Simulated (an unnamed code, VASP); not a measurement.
# Si3N: VASP beside the unnamed code

File INCAR:

```
PREC = Accurate ; ENCUT = 1000
EDIFF = 1E-6 ; ISMEAR = 0
SIGMA = 0.05 ; LREAL = F
LASPH = T ; NELM = 120
ALGO = Normal ; ISIF = 2
LWAVE = F ; LCHARG = F
LDIPOL = T ; IDIPOL = 3
DIPOL = 0.5 0.5 0.321 ; GGA = PE
IVDW = 12 ; NBANDS = 27
GGA_COMPAT = F ; NELMDL = -8
```

The input KPOINTS:

```
Automatic mesh
0
Gamma
  7 5 1
```

The input POSCAR:

```
Si3N
1.0
    3.8333442755      0.0000000000      0.0000000000
    0.0000000000      5.4211674636      0.0000000000
    0.0000000000      0.0000000000     22.4877586337
Si N
6 2
Direct
    0.5000000000      0.0000000000      0.1778745523
    0.0000000000      0.2500000000      0.1778745523
    0.0000000000      0.5038839981      0.2608672216
    0.5000000000      0.7461160019      0.2608672216
    0.5000000000      0.0086033066      0.3418641564
    0.0000000000      0.2413966934      0.3418641564
    1.0000000000      0.1752699732      0.4797169344
    1.0000000000      0.1752699732      0.5286324363
```

Input for the unnamed code:

```yaml
crystal:
  lattice:
    - [3.8333442755, 0.0, 0.0]
    - [0.0, 5.4211674636, 0.0]
    - [0.0, 0.0, 22.4877586337]
  atoms:
    - { symbol: Si, position: [0.5, 0.0, 0.1778745523] }
    - { symbol: Si, position: [0.0, 0.25, 0.1778745523] }
    - { symbol: Si, position: [0.0, 0.5038839981, 0.2608672216] }
    - { symbol: Si, position: [0.5, 0.7461160019, 0.2608672216] }
    - { symbol: Si, position: [0.5, 0.0086033066, 0.3418641564] }
    - { symbol: Si, position: [0.0, 0.2413966934, 0.3418641564] }
    - { symbol: "N", position: [1.0, 0.1752699732, 0.4797169344] }
    - { symbol: "N", position: [1.0, 0.1752699732, 0.5286324363] }
basis:
  ecutwfc: 420
kpoints:
  mp_grid: { grid: [7, 5, 1] }
hamiltonian:
  xc: pbe
  pseudopotentials: { kind: paw, paw: { folder: soft_1 } }
  dispersion: d3bj
scf:
  occupations: { method: gaussian, width: 0.05 }
output:
  forces: true
  eigenvalues: true
efield:
  axis: 3
  dipole_correction: true
  ramp_width: 0.04
```

Alike in both runs: task single point; functional PBE; dispersion D3(BJ); k mesh 7 × 5 × 1; occupations gaussian, width 0.05 eV; no spin polarisation.

|  | VASP | unnamed code |
| --- | --- | --- |
| version | VASP 6.6.1 | unnamed code |
| potentials or method | VASP PAW PBE potentials, release 64 (Si, N_h) | scalar-relativistic, plane waves, PAW |
| plane-wave cutoff (eV) | 1000 | 420 |
| valence electrons in the cell | 34 | 34 |

|  | VASP | unnamed code | unnamed code less VASP |
| --- | --- | --- | --- |
| gap on the k mesh at the Fermi level (eV) | none | none | - |
| rms of the force components (eV/Å) | 0.210 | 0.198 | -0.0123 |

Atom by atom the forces differ by 0.023 eV/Å (rms over components). A gap of «none» marks a metal or a gap that the smearing closes.

Cost of the runs:

- unnamed code: 13 s of wall time on 1 thread of an Arm Neoverse V2, started by `dft run input.yaml --threads 1 --pin off --max-ram 3072MiB --backend cpu --events-out ev --progress --plain --runs-dir out`.

Each run was timed once on a shared host, so it is rough. A time includes anything else that the run computed. The unnamed code was a development build.
